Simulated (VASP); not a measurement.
Write the native input for VASP 6.6.1 that does the following.

```
Task                   : single point
Functional             : PBE
Dispersion             : D3(BJ)
Potentials or basis    : VASP PAW PBE potentials, release 64 (O_h, C_h)
Cutoff                 : 1000 eV
k mesh                 : 3 × 3 × 1
Occupations            : gaussian, width 0.1 eV
Spin                   : no spin polarisation
Dipole correction      : yes
Further INCAR settings : ALGO = Normal; EDIFF = 1e-06; NBANDS = 15; NELMDL = -8
```

The structure of O2C lies in POSCAR:

```
CO2
1.0
    9.2964173513      0.0000000000      0.0000000000
   -4.6482086756      8.0509335904      0.0000000000
    0.0000000000      0.0000000000     25.2190581139
O C
2 1
Direct
    0.1495654677      0.2991309354      0.6228553132
    0.0051178538      0.0102357076      0.6340130703
    0.0772747359      0.1545494719      0.6281772173
```

These files were run (other wordings do the same):

INCAR

```
SYSTEM = CO2
ALGO = Normal ; DIPOL = 0.5 0.5 0.628
EDIFF = 1E-6 ; ENCUT = 1000
GGA = PE ; GGA_COMPAT = .FALSE.
IDIPOL = 3 ; ISIF = 2
ISMEAR = 0 ; IVDW = 12
LASPH = .TRUE. ; LCHARG = .FALSE.
LDIPOL = .TRUE. ; LREAL = .FALSE.
LWAVE = .FALSE. ; NBANDS = 15
NELM = 120 ; NELMDL = -8
PREC = Accurate ; SIGMA = 0.1
```

KPOINTS

```
k-points
0
G
  3 3 1
  0 0 0
```

Potentials or basis: VASP PAW PBE potentials, release 64 (O_h, C_h).

Run with:

```console
$ cat potpaw_PBE.64/O_h/POTCAR potpaw_PBE.64/C_h/POTCAR > POTCAR
$ mpirun -np 1 vasp_std > vasp.out
```

It gave:

```
Largest force                   : 0.111 eV/Å
Gap between the frontier levels : 7.95 eV
Dispersion energy per atom      : -0.009 eV
```

Run time: 13 min on 1 thread of Intel(R) Xeon(R) Platinum 8488C (Sapphire Rapids) (shared host), peak memory 3.4 GiB.
